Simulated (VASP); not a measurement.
## WSO: single point with PBE

The system is WSO, a slab with vacuum.

```xyz
3
Lattice="2.9921 0.0000 0.0000 -1.4960 2.5912 0.0000 0.0000 0.0000 30.2124" Properties=species:S:1:pos:R:3 pbc="T T T"
W     0.0000    1.7275    9.1565
O     1.4960    0.8637   10.3105
S     1.4960    0.8637    7.5330
```

- Program: VASP 6.6.1
- Task: single point
- Functional: PBE
- Potentials or basis: VASP PAW PBE potentials, release 64 (W_sv, O, S)
- Cutoff: 520 eV
- k mesh: 9 × 9 × 1
- Occupations: gaussian, width 0.01 eV
- Spin: no spin polarisation

```json
{
  "Largest force": "0.523 eV/Å",
  "Band gap on the k mesh": "1.54 eV (least direct gap 2.37 eV)"
}
```

Forces in eV/Å, atoms in the order of the input:
```
W    0.000  0.000 -0.153
O    0.000  0.000  0.523
S    0.000  0.000 -0.370
```

Levels at points of the mesh, in eV from the valence-band top:
| k point | band 10 | band 11 | band 12 | band 13 | band 14 | band 15 | band 16 | band 17 |
| --- | --- | --- | --- | --- | --- | --- | --- | --- |
| (0.00, 0.00, 0.00) | -3.56 | -2.29 | -2.29 | 0.00 | 2.37 | 2.37 | 2.90 | 2.90 |

Wall time 3.8 min on 1 thread of Intel Xeon 8259CL, with other jobs on the host, peak memory 0.4 GiB.

Caveat: spin-orbit coupling is left out, which moves the levels of the heavy elements.
